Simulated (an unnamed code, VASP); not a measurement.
**Two plane-wave programs on AgCl**

File INCAR:

```
SYSTEM = AgCl
PREC = Accurate ; ENCUT = 520
EDIFF = 1E-8 ; ISMEAR = -1
SIGMA = 0.01 ; LREAL = .False.
LASPH = .True. ; NELM = 80
ALGO = Normal ; ISIF = 2
LWAVE = .False. ; LCHARG = .False.
GGA = PS ; LEFG = .True.
NBANDS = 16
```

Contents of KPOINTS:

```
regular mesh
0
Gamma
  9 9 9
  0 0 0
```

Contents of POSCAR:

```
AgCl
1.0
    0.0000000000      2.7731500000      2.7731500000
    2.7731500000      0.0000000000      2.7731500000
    2.7731500000      2.7731500000      0.0000000000
Ag Cl
1 1
Direct
    0.5000000000      0.5000000000      0.5000000000
    0.0000000000      0.0000000000      0.0000000000
```

Input for the unnamed code:

```yaml
crystal:
  lattice:
    - [0.0, 2.77315, 2.77315]
    - [2.77315, 0.0, 2.77315]
    - [2.77315, 2.77315, 0.0]
  atoms:
    - { symbol: Ag, position: [0.5, 0.5, 0.5] }
    - { symbol: Cl, position: [0.0, 0.0, 0.0] }
kpoints:
  mp_grid: { grid: [9, 9, 9] }
  band_path:
    path:
      - [0.0, 0.0, 0.0]
      - [0.5, 0.0, 0.5]
      - [0.625, 0.25, 0.625]
      - [0.375, 0.375, 0.75]
      - [0.0, 0.0, 0.0]
      - [0.5, 0.5, 0.5]
      - [0.5, 0.25, 0.75]
      - [0.5, 0.0, 0.5]
    npoints: 5
scf:
  occupations: { method: fermi_dirac, width: 0.01 }
hamiltonian:
  xc: pbesol
  pseudopotentials: { kind: paw }
output:
  forces: true
  stress: true
  eigenvalues: true
  efg: { contact_densities: true }
  write_density: true
  write_potential: true
  elf: true
  volumetric_format: npy
```

Alike in both runs: task electric field gradients; functional PBEsol; k mesh 9 × 9 × 9; occupations fermi-dirac, width 0.01 eV; no spin polarisation.

|  | VASP | unnamed code |
| --- | --- | --- |
| version | VASP 6.6.1 | unnamed code |
| potentials or method | VASP PAW PBE potentials, release 64 (Ag, Cl) | PAW with the unnamed code's default frozen-core files, scalar-relativistic |
| plane-wave cutoff (eV) | 520 | 420 |
| valence electrons in the cell | 18 | 26 |

|  | VASP | unnamed code | unnamed code less VASP |
| --- | --- | --- | --- |
| gap on the k mesh at the Fermi level (eV) | 0.78 | 0.78 | +0.002 |
| pressure (GPa) | -2.7 | -2.6 | +0.10 |

VASP's potentials were made for PBE, not for PBEsol. VASP's potentials hold 18 valence electrons a cell and the unnamed code's 26, so a difference there can come from the potentials and not from the codes.

Run times:

|  | unnamed code | VASP |
| --- | --- | --- |
| wall time | 2.8 s | not given |
| run on | 1 thread | 1 core |
| processor | not recorded | Intel Xeon Platinum 8488C (Sapphire Rapids) |
| launch command | `dft run input.yaml --threads 1 --pin off --max-ram 2048MiB --backend cpu --events-out ev --progress --plain --runs-dir out` | `mpirun -np 1 vasp_std > vasp.out` |

Each time is that of a single run on a shared host, so it is rough. A time includes anything else that the run computed. The unnamed code was a development build.
